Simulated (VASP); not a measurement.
# Pt8CO in VASP: single point with PBE

Aim: the single point of Pt8CO with PBE.

Everything below comes from runs of VASP 6.6.1. Logs are shortened: lines on timing, memory, paths and dates and some standing lists are left out, and cuts for length are marked.

**1. The cell of the first run**

The cell holds a slab with vacuum, 10 atoms: a = 5.615 Å, b = 2.807 Å, c = 27.026 Å, α = 90.00°, β = 90.00°, γ = 120.00°.

**2. Single point, PBE**

INCAR reads:

```
PREC = Accurate ; ENCUT = 520
EDIFF = 1E-6 ; ISMEAR = 0
SIGMA = 0.1 ; LREAL = F
LASPH = T ; NELM = 120
ALGO = Normal ; ISIF = 2
LWAVE = F ; LCHARG = F
LDIPOL = T ; IDIPOL = 3
DIPOL = 0.5 0.5 0.486 ; GGA = PE
NBANDS = 88 ; GGA_COMPAT = F
NELMDL = -8
```

KPOINTS reads:

```
Automatic mesh
0
Gamma
  6 12 1
```

POSCAR reads:

```
Pt8CO
1.0
    5.6145890053      0.0000000000      0.0000000000
   -1.4036472513      2.4311883552      0.0000000000
    0.0000000000      0.0000000000     27.0264390892
Pt C O
8 1 1
Direct
    0.3333333333      0.3333333333      0.3145068417
    0.8333333333      0.3333333333      0.3145068417
    0.6666666667      0.6666666667      0.3993181021
    0.1666666667      0.6666666667      0.3993181021
    0.0017131501      0.0017131501      0.4835695786
    0.4911782621     -0.0088217379      0.4841710708
    0.3227137500      0.3227137500      0.5742958800
    0.8224235881      0.3224235881      0.5651164834
    0.3264289151      0.3264289151      0.6423994173
    0.3288497177      0.3288497177      0.6850209660
```

Potentials or basis: VASP PAW PBE potentials, release 64 (Pt_sv_GW, C, O).

Started as:

```sh
> cat potpaw_PBE.64/Pt_sv_GW/POTCAR potpaw_PBE.64/C/POTCAR potpaw_PBE.64/O/POTCAR > POTCAR
> mpirun -np 1 vasp_std > vasp.out
```

OUTCAR:

```text
PREC = Accurate
   ENCUT = 520
   EDIFF = 1E-6
   ISMEAR = 0
   LREAL = F
   LASPH = T
   NELM = 120
   ISIF = 2
   GGA = PE
   NELMDL = -8

 ion  position               nearest neighbor table
   1  0.333  0.333  0.315-   2 2.81   2 2.81   2 2.81   2 2.81   4 2.81   4 2.81   3 2.81
   2  0.833  0.333  0.315-   1 2.81   1 2.81   1 2.81   1 2.81   3 2.81   3 2.81   4 2.81
   3  0.667  0.667  0.399-   5 2.80   4 2.81   4 2.81   4 2.81   4 2.81   2 2.81   2 2.81   1 2.81
                             6 2.82   6 2.82
   4  0.167  0.667  0.399-   6 2.78   5 2.79   5 2.79   3 2.81   3 2.81   3 2.81   3 2.81   1 2.81
                             1 2.81   2 2.81
   5  0.002  0.002  0.484-   8 2.75   8 2.75   6 2.76   6 2.76   4 2.79   4 2.79   3 2.80   6 2.85
                             6 2.85   7 2.91
   6  0.491  0.991  0.484-   8 2.72   5 2.76   5 2.76   4 2.78   3 2.82   3 2.82   5 2.85   5 2.85
                             7 2.93   7 2.93
   7  0.323  0.323  0.574-   9 1.84   8 2.82   8 2.82   8 2.82   8 2.82   5 2.91   6 2.93   6 2.93

   8  0.822  0.322  0.565-   6 2.72   5 2.75   5 2.75   7 2.82   7 2.82   7 2.82   7 2.82
   9  0.326  0.326  0.642-  10 1.15   7 1.84
  10  0.329  0.329  0.685-   9 1.15

  Warning from LATTYP: Monoclinic adjustment (A1->A3, A2->A1, A3->A2)!
  LATTYP: Found a simple orthorhombic cell.
 ALAT       =     2.8072945026
 B/A-ratio  =     1.7320508076
 C/A-ratio  =     9.6272190409

  Lattice vectors:

 A1 = (   1.4036472513,  -2.4311883552,   0.0000000000)
 A2 = (   4.2109417540,   2.4311883552,   0.0000000000)
 A3 = (   0.0000000000,   0.0000000000,  27.0264390892)

Analysis of symmetry for initial positions (statically):
=====================================================================
 Subroutine PRICEL returns:
 Original cell was already a primitive cell.

 Routine SETGRP: Setting up the symmetry group for a
 simple orthorhombic supercell.

 Subroutine GETGRP returns: Found  2 space group operations
 (whereof  2 operations were pure point group operations)
 out of a pool of  8 trial point group operations.

The static configuration has the point symmetry C_1h.

Analysis of symmetry for dynamics (positions and initial velocities):
=====================================================================
 Subroutine PRICEL returns:
 Original cell was already a primitive cell.

 Routine SETGRP: Setting up the symmetry group for a
 simple orthorhombic supercell.

 Subroutine GETGRP returns: Found  2 space group operations
 (whereof  2 operations were pure point group operations)
 out of a pool of  8 trial point group operations.

The dynamic configuration has the point symmetry C_1h.

 Subroutine INISYM returns: Found  2 space group operations
 (whereof  2 operations are pure point group operations),
 and found     1 'primitive' translations

----------------------------------------------------------------------------------------

                                     Primitive cell

  volume of cell :     368.9142

  direct lattice vectors                    reciprocal lattice vectors
     5.614589005  0.000000000  0.000000000     0.178107427  0.102830371  0.000000000
    -1.403647251  2.431188355  0.000000000     0.000000000  0.411321483  0.000000000
     0.000000000  0.000000000 27.026439089     0.000000000  0.000000000  0.037000805

  length of vectors
     5.614589005  2.807294503 27.026439089     0.205660742  0.411321483  0.037000805

  position of ions in fractional coordinates (direct lattice)
     0.333333333  0.333333333  0.314506842
     0.833333333  0.333333333  0.314506842
     0.666666667  0.666666667  0.399318102
     0.166666667  0.666666667  0.399318102
     0.001713150  0.001713150  0.483569579
     0.491178262  0.991178262  0.484171071
     0.322713750  0.322713750  0.574295880
     0.822423588  0.322423588  0.565116483
     0.326428915  0.326428915  0.642399417
     0.328849718  0.328849718  0.685020966

  ion indices of the primitive-cell ions
   primitive index   ion index
                 1           1
                 2           2
                 3           3
                 4           4
                 5           5
                 6           6
                 7           7
                 8           8
                 9           9
                10          10

----------------------------------------------------------------------------------------

 KPOINTS: Automatic mesh

Automatic generation of k-mesh.
 Grid dimensions read from file:
 generate k-points for:    6   12    1

 Generating k-lattice:

  Cartesian coordinates                     Fractional coordinates (reciprocal lattice)
     0.029684571  0.017138395  0.000000000     0.166666667 -0.000000000  0.000000000
     0.000000000  0.034276790  0.000000000     0.000000000  0.083333333  0.000000000
     0.000000000  0.000000000  0.037000805     0.000000000  0.000000000  1.000000000

  Length of vectors
     0.034276790  0.034276790  0.037000805

  Shift w.r.t. Gamma in fractional coordinates (k-lattice)
     0.000000000  0.000000000  0.000000000

 Subroutine IBZKPT returns following result:
 ===========================================

 Found     25 irreducible k-points:

 Following reciprocal coordinates:
            Coordinates               Weight
  0.000000  0.000000  0.000000      1.000000
  0.166667  0.000000  0.000000      2.000000
  0.333333 -0.000000  0.000000      2.000000
  0.500000 -0.000000  0.000000      1.000000
  0.000000  0.083333  0.000000      4.000000
  0.166667  0.083333  0.000000      4.000000
[... 16 lines left out ...]
  0.166667  0.500000  0.000000      2.000000
  0.333333  0.500000  0.000000      2.000000
   k-points           NKPTS =     25   k-points in BZ     NKDIM =     25   number of bands    NBANDS=     88
   number of dos      NEDOS =    301   number of ions     NIONS =     10
   total plane-waves  NPLWV = 211680
   dimension x,y,z NGX =    42 NGY =   24 NGZ =  210
   dimension x,y,z NGXF=    84 NGYF=   48 NGZF=  420
   ions per type =               8   1   1
   NGX,Y,Z   is equivalent  to a cutoff of  12.44, 14.21, 12.92 a.u.
   NGXF,Y,Z  is equivalent  to a cutoff of  24.87, 28.43, 25.84 a.u.
 SYSTEM =  unknown system
   PREC   = accura    normal or accurate (medium, high low for compatibility)
   ISTART =      0    job   : 0-new  1-cont  2-samecut
   ICHARG =      2    charge: 1-file 2-atom 10-const
   ISPIN  =      1    spin polarized calculation?
   LNONCOLLINEAR =      F non collinear calculations
   LSORBIT =      F    spin-orbit coupling
   LASPH  =      T    aspherical Exc in radial PAW
   ENCUT  =  520.0 eV  38.22 Ry    6.18 a.u.  10.44  5.22 50.25*2*pi/ulx,y,z
   NELM   =    120;   NELMIN=  2; NELMDL= -8     # of ELM steps
   EDIFF  = 0.1E-05   stopping-criterion for ELM
   LREAL  =      F    real-space projection
   EDIFFG = 0.1E-04   stopping-criterion for IOM
   NSW    =      0    number of steps for IOM
   IBRION =     -1    ionic relax: 0-MD 1-quasi-New 2-CG
   NFREE  =      0    steps in history (QN), initial steepest desc. (CG)
   ISIF   =      2    stress and relaxation
   ISYM   =      2    0-nonsym 1-usesym 2-fastsym
   POTIM  = 0.5000    time-step for ionic-motion
   TEBEG  =    0.0;   TEEND  =   0.0 temperature during run
   PSTRESS=    0.0 pullay stress
   NELECT =     154.0000    total number of electrons
   NUPDOWN=      -1.0000    fix difference up-down
   EMIN   =  10.00;   EMAX   =-10.00  energy-range for DOS
   EFERMI =   0.00;   METHOD = LEGACY
   ISMEAR =     0;   SIGMA  =   0.10  broadening in eV -4-tet -1-fermi 0-gaus
   EFERMI_NEDOS =   21; number of points for ismear=-14 and -15
   IALGO  =     38    algorithm
   IMIX   =      4    mixing-type and parameters
     AMIX     =   0.40;   BMIX     =  1.00
     AMIX_MAG =   1.60;   BMIX_MAG =  1.00
  volume/ion in A,a.u.               =      36.89       248.96
  Fermi-wavevector in a.u.,A,eV,Ry     =   1.223507  2.312094 20.367518  1.496970
  Thomas-Fermi vector in A             =   2.358616
   LORBIT       =      0    0 simple, 1 ext, 2 COOP (PROOUT), +10 PAW based schemes
   GGA     = PE    functional components
   LHFCALC =     F    Hartree Fock is set to
   AEXX    =    0.0000 exact exchange contribution
   IVDW    =     0    specifies the selected vdW correction
   LEPSILON=     F    determine dielectric tensor
   LRPA    =     F    only Hartree local field effects (RPA)
 non-spin polarized calculation
 Gauss-broadening in eV      SIGMA  =   0.10
  energy-cutoff  :      520.00
  volume of cell :      368.91
 maximum number of plane-waves:     10040
 NGX is ok and might be reduce to    42

 dipolmoment           0.000000      0.000000      0.003309 electrons x Angstroem

 number of electron     154.0000002 magnetization

 dipolmoment           0.000000      0.000000     -0.017061 electrons x Angstroem

 Free energy of the ion-electron system (eV)
  ---------------------------------------------------
  ext. energy  EPLUGINS =         0.00000000
  ---------------------------------------------------
  free energy    TOTEN  =       -62.22276062 eV

  energy without entropy =      -62.15371167  energy(sigma->0) =      -62.18823615

 E-fermi :   0.2518     XC(G=0):  -5.9509

 val. band max:        0.2503992454   @ k =   0.5000   0.4167   0.0000
 cond. band min:       0.2582694192   @ k =   0.3333   0.4167   0.0000
 fundamental gap:      0.0078701739
 Fermi energy:         0.2517675411

 k-point     1 :       0.0000    0.0000    0.0000
  band No.  band energies     occupation
      1     -99.1105      2.00000
      2     -98.2990      2.00000
      3     -98.2848      2.00000
      4     -98.2371      2.00000
      5     -98.0791      2.00000
      6     -97.7530      2.00000
[... 2173 lines left out ...]
     87       6.1113      0.00000
     88       6.2023      0.00000

 [... further k-points ...]

------------------------ aborting loop because EDIFF is reached ----------------------------------------

 vacuum level on the upper side and lower side of the slab       (xc-potential included)        -0.639        -0.396

  FORCE on cell =-STRESS in cart. coord.  units (eV):
  Direction    XX          YY          ZZ          XY          YZ          ZX
  --------------------------------------------------------------------------------------
  -------------------------------------------------------------------------------------
  Total       -6.9892411     -6.2297412     -0.6430269     -0.6577462     -0.0108107     -0.0187218
  in kB      -30.3539491    -27.0554762     -2.7926358     -2.8565613     -0.0469503     -0.0813080
  external PRESSURE =     -20.0673537 kB  Pullay stress =       0.0000000 kB

 VOLUME and BASIS-vectors are now :
 -----------------------------------------------------------------------------
  energy-cutoff  :      520.00
  volume of cell :      368.91
      direct lattice vectors                 reciprocal lattice vectors
     5.614589005  0.000000000  0.000000000     0.178107427  0.102830371  0.000000000
    -1.403647251  2.431188355  0.000000000     0.000000000  0.411321483  0.000000000
     0.000000000  0.000000000 27.026439089     0.000000000  0.000000000  0.037000805

 POSITION                                       TOTAL-FORCE (eV/Angst)
 -----------------------------------------------------------------------------------
      1.40365      0.81040      8.50000        -0.046058     -0.026592     -0.153453
      4.21094      0.81040      8.50000         0.054573      0.031508     -0.148878
      2.80729      1.62079     10.79215        -0.002475     -0.001429      0.063167
      0.00000      1.62079     10.79215        -0.004656     -0.002688      0.234762
      0.00721      0.00416     13.06916         0.000105      0.000060     -0.000676
      1.36650      2.40974     13.08542        -0.000780     -0.000450      0.000727
      1.35893      0.78458     15.52117        -0.002662     -0.001537     -0.004352
      4.16500      0.78387     15.27309         0.000759      0.000438      0.002952
      1.37457      0.79361     17.36177        -0.004383     -0.002531     -0.816930
      1.38477      0.79950     18.51368         0.005577      0.003220      0.822680
 -----------------------------------------------------------------------------------
    total drift:                               -0.000035     -0.000046      0.000191

  FREE ENERGIE OF THE ION-ELECTRON SYSTEM (eV)
  ---------------------------------------------------
  free  energy   TOTEN  =       -62.2227606215 eV

  energy  without entropy=      -62.1537116713  energy(sigma->0) =      -62.18823615

 vacuum level on the upper side and lower side of the slab         5.247         5.486
```

Run time: 1.9 h. Hardware: 1 thread of Intel Xeon Platinum 8259CL at 2.50GHz (Skylake/Cascade Lake), shared host; peak memory 0.9 GiB.

What came out:

```
Free energy            : -62.2228 eV
Largest force          : 0.823 eV/Å
Band gap on the k mesh : zero (bands 77 and 78 overlap by 1.16 eV)
```

Forces on the atoms (eV/Å):
```
Pt  -0.046 -0.027 -0.153
Pt   0.055  0.032 -0.149
Pt  -0.002 -0.001  0.063
Pt  -0.005 -0.003  0.235
Pt   0.000  0.000 -0.001
Pt  -0.001  0.000  0.001
Pt  -0.003 -0.002 -0.004
Pt   0.001  0.000  0.003
C   -0.004 -0.003 -0.817
O    0.006  0.003  0.823
```

Caveat: spin-orbit coupling is left out, which moves the levels of the heavy elements.
